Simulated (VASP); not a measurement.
# Sb (Fd-3m) in VASP: single point with r2SCAN

Aim: the single point of Sb with r2SCAN.

Everything below comes from runs of VASP 6.6.1. Logs are shortened: lines on timing, memory, paths and dates and some standing lists are left out, and cuts for length are marked.

## Step 1: The cell of the first run

The structure is cubic, space group Fd-3m (No. 227). The conventional cell has a = 6.715 Å, b = 6.715 Å, c = 6.715 Å, α = 90.00°, β = 90.00°, γ = 90.00°. Within 3.8 Å of Sb (site symmetry -43m) lie 4 Sb at 2.91 Å.

This isn't the form of Sb at room conditions, which is rhombohedral.

## Step 2: Single point, r2SCAN

File POSCAR:

```
Sb
1.0
    0.0000000000      3.3572800000      3.3572800000
    3.3572800000      0.0000000000      3.3572800000
    3.3572800000      3.3572800000      0.0000000000
Sb
2
Direct
    0.0000000000      0.0000000000      0.0000000000
    0.2500000000      0.2500000000      0.2500000000
```

File INCAR.step1:

```
PREC = Accurate
ENCUT = 550
ISMEAR = -1
SIGMA = 0.1
LREAL = False
LASPH = True
NELM = 120
NBANDS = 12
GGA = PE
ALGO = Normal
EDIFF = 1E-5
LWAVE = True
LCHARG = False
GGA_COMPAT = False
```

File INCAR.step2:

```
PREC = Accurate
ENCUT = 550
EDIFF = 1E-6
ISMEAR = -1
SIGMA = 0.1
LREAL = False
LASPH = True
NELM = 120
ALGO = Normal
ISIF = 2
LWAVE = False
LCHARG = True
METAGGA = R2SCAN
LMIXTAU = True
LELF = True
LVHAR = True
NBANDS = 12
ISTART = 1
GGA_COMPAT = False
```

File KPOINTS:

```
Automatic mesh
0
Gamma
  9 9 9
```

Potentials or basis: VASP PAW PBE potentials, release 64 (Sb).

The run is started by

```sh
$ cat potpaw_PBE.64/Sb/POTCAR > POTCAR
$ cp INCAR.step1 INCAR
$ mpirun -np 1 vasp_std > vasp.out
$ cp INCAR.step2 INCAR
$ mpirun -np 1 vasp_std > vasp.out
```

OUTCAR:

```text
PREC = Accurate
   ENCUT = 550
   EDIFF = 1E-6
   ISMEAR = -1
   LREAL = False
   LASPH = True
   NELM = 120
   ISIF = 2
   METAGGA = R2SCAN
   ISTART = 1

 ion  position               nearest neighbor table
   1  0.000  0.000  0.000-   2 2.91   2 2.91   2 2.91   2 2.91
   2  0.250  0.250  0.250-   1 2.91   1 2.91   1 2.91   1 2.91

  LATTYP: Found a face centered cubic cell.
 ALAT       =     6.7145600000

  Lattice vectors:

 A1 = (   0.0000000000,   3.3572800000,   3.3572800000)
 A2 = (   3.3572800000,   0.0000000000,   3.3572800000)
 A3 = (   3.3572800000,   3.3572800000,   0.0000000000)

Analysis of symmetry for initial positions (statically):
=====================================================================
 Subroutine PRICEL returns:
 Original cell was already a primitive cell.

 Routine SETGRP: Setting up the symmetry group for a
 face centered cubic supercell.

 Subroutine GETGRP returns: Found 48 space group operations
 (whereof 24 operations were pure point group operations)
 out of a pool of 48 trial point group operations.

The static configuration has the point symmetry T_d .
 The point group associated with its full space group is O_h .

Analysis of symmetry for dynamics (positions and initial velocities):
=====================================================================
 Subroutine PRICEL returns:
 Original cell was already a primitive cell.

 Routine SETGRP: Setting up the symmetry group for a
 face centered cubic supercell.

 Subroutine GETGRP returns: Found 48 space group operations
 (whereof 24 operations were pure point group operations)
 out of a pool of 48 trial point group operations.

The dynamic configuration has the point symmetry T_d .
 The point group associated with its full space group is O_h .

 Subroutine INISYM returns: Found 48 space group operations
 (whereof 24 operations are pure point group operations),
 and found     1 'primitive' translations

----------------------------------------------------------------------------------------

                                     Primitive cell

  volume of cell :      75.6820

  direct lattice vectors                    reciprocal lattice vectors
     0.000000000  3.357280000  3.357280000    -0.148930086  0.148930086  0.148930086
     3.357280000  0.000000000  3.357280000     0.148930086 -0.148930086  0.148930086
     3.357280000  3.357280000  0.000000000     0.148930086  0.148930086 -0.148930086

[... 90 lines left out ...]
   ISYM   =      2    0-nonsym 1-usesym 2-fastsym
   POTIM  = 0.5000    time-step for ionic-motion
   TEBEG  =    0.0;   TEEND  =   0.0 temperature during run
   PSTRESS=    0.0 pullay stress
   NELECT =      10.0000    total number of electrons
   NUPDOWN=      -1.0000    fix difference up-down
   EMIN   =  10.00;   EMAX   =-10.00  energy-range for DOS
   EFERMI =   0.00;   METHOD = LEGACY
   ISMEAR =    -1;   SIGMA  =   0.10  broadening in eV -4-tet -1-fermi 0-gaus
   EFERMI_NEDOS =   21; number of points for ismear=-14 and -15
   IALGO  =     38    algorithm
   IMIX   =      4    mixing-type and parameters
     AMIX     =   0.40;   BMIX     =  1.00
     AMIX_MAG =   1.60;   BMIX_MAG =  1.00
  volume/ion in A,a.u.               =      37.84       255.36
  Fermi-wavevector in a.u.,A,eV,Ry     =   0.833830  1.575709  9.459745  0.695272
  Thomas-Fermi vector in A             =   1.947119
   LORBIT       =      0    0 simple, 1 ext, 2 COOP (PROOUT), +10 PAW based schemes
   METAGGA = R2SCAN    functional components
   LHFCALC =     F    Hartree Fock is set to
   AEXX    =    0.0000 exact exchange contribution
   IVDW    =     0    specifies the selected vdW correction
   LEPSILON=     F    determine dielectric tensor
   LRPA    =     F    only Hartree local field effects (RPA)
 non-spin polarized calculation
  energy-cutoff  :      550.00
  volume of cell :       75.68
 maximum number of plane-waves:      2233
   NGX = 19   NGY = 19   NGZ = 19

 number of electron      10.0000001 magnetization

 Free energy of the ion-electron system (eV)
  ---------------------------------------------------
  ext. energy  EPLUGINS =         0.00000000
  ---------------------------------------------------
  free energy    TOTEN  =       -50.54920829 eV

  energy without entropy =      -50.49193940  energy(sigma->0) =      -50.52057385

 E-fermi :   4.9600     XC(G=0):  -8.7903

 val. band max:        4.9546222370   @ k =   0.4444   0.3333   0.1111
 cond. band min:       4.9654811967   @ k =   0.4444   0.3333   0.0000
 fundamental gap:      0.0108589597
 Fermi energy:         4.9599665393

 k-point     1 :       0.0000    0.0000    0.0000
  band No.  band energies     occupation
      1      -7.8288      2.00000
      2       0.1445      2.00000
      3       2.7948      2.00000
      4       2.7948      2.00000
      5       2.7948      2.00000
      6       5.3645      0.03439
      7       5.3645      0.03439
      8       5.3645      0.03439
      9       9.2556      0.00000
     10      11.6463      0.00000
     11      11.6463      0.00000
     12      12.9239      0.00000
[... 331 lines left out ...]
 k-point    24 :       0.4444    0.4444    0.0000
  band No.  band energies     occupation
      1      -5.7140      2.00000
      2      -4.6060      2.00000
      3       0.8694      2.00000
      4       0.8694      2.00000
      5       4.2798      1.99778
      6       4.5070      1.97867
      7       9.6963      0.00000
      8       9.6963      0.00000
      9      11.1870      0.00000
     10      12.6296      0.00000
     11      13.8980      0.00000
     12      14.0015      0.00000

 [... further k-points ...]

------------------------ aborting loop because EDIFF is reached ----------------------------------------

  FORCE on cell =-STRESS in cart. coord.  units (eV):
  Direction    XX          YY          ZZ          XY          YZ          ZX
  --------------------------------------------------------------------------------------
  -------------------------------------------------------------------------------------
  Total        2.0176875      2.0176875      2.0176875      0.0000000      0.0000000      0.0000000
  in kB       42.7141525     42.7141525     42.7141525      0.0000000      0.0000000      0.0000000
  external PRESSURE =      42.7141525 kB  Pullay stress =       0.0000000 kB

 VOLUME and BASIS-vectors are now :
 -----------------------------------------------------------------------------
  energy-cutoff  :      550.00
  volume of cell :       75.68
      direct lattice vectors                 reciprocal lattice vectors
     0.000000000  3.357280000  3.357280000    -0.148930086  0.148930086  0.148930086
     3.357280000  0.000000000  3.357280000     0.148930086 -0.148930086  0.148930086
     3.357280000  3.357280000  0.000000000     0.148930086  0.148930086 -0.148930086

 POSITION                                       TOTAL-FORCE (eV/Angst)
 -----------------------------------------------------------------------------------
      0.00000      0.00000      0.00000        -0.000000      0.000000     -0.000000
      1.67864      1.67864      1.67864         0.000000     -0.000000      0.000000
 -----------------------------------------------------------------------------------
    total drift:                                0.000000      0.000000      0.000000

  FREE ENERGIE OF THE ION-ELECTRON SYSTEM (eV)
  ---------------------------------------------------
  free  energy   TOTEN  =       -50.5492082925 eV

  energy  without entropy=      -50.4919394025  energy(sigma->0) =      -50.52057385
```

OSZICAR.step1:

```text
N       E                     dE             d eps       ncg     rms          rms(c)
DAV:   1     0.305578117370E+02    0.30558E+02   -0.32613E+03   840   0.633E+02
DAV:   2    -0.573179686393E+01   -0.36290E+02   -0.35224E+02  1016   0.104E+02
DAV:   3    -0.755003106355E+01   -0.18182E+01   -0.17972E+01  1080   0.242E+01
DAV:   4    -0.757081162119E+01   -0.20781E-01   -0.20772E-01   924   0.316E+00
DAV:   5    -0.757118073039E+01   -0.36911E-03   -0.36911E-03  1044   0.457E-01    0.300E+00
DAV:   6    -0.755023609433E+01    0.20945E-01   -0.10688E-02   896   0.501E-01    0.181E+00
DAV:   7    -0.753996092080E+01    0.10275E-01   -0.23089E-02   928   0.734E-01    0.748E-02
DAV:   8    -0.754007610104E+01   -0.11518E-03   -0.98645E-04   860   0.183E-01    0.181E-02
DAV:   9    -0.754009245325E+01   -0.16352E-04   -0.21903E-05   996   0.333E-02    0.723E-03
DAV:  10    -0.754009929500E+01   -0.68418E-05   -0.12231E-05   848   0.173E-02
   1 F= -.75400993E+01 E0= -.75116280E+01  d E =-.569426E-01
```

Wall time 2.6 min (1 thread of Intel Xeon 8481C, shared host); peak memory 0.22 GiB.

What came out:

```yaml
Free_energy: -50.5492 eV
Pressure: 4.3 GPa
Band_gap_on_the_k_mesh: zero (bands 5 and 6 overlap by 1.13 eV)
```

Caveat: the cell stands under pressure; the PAW data sets were made with another functional, which shifts forces and pressure a little; spin-orbit coupling is left out, which moves the levels of the heavy elements.
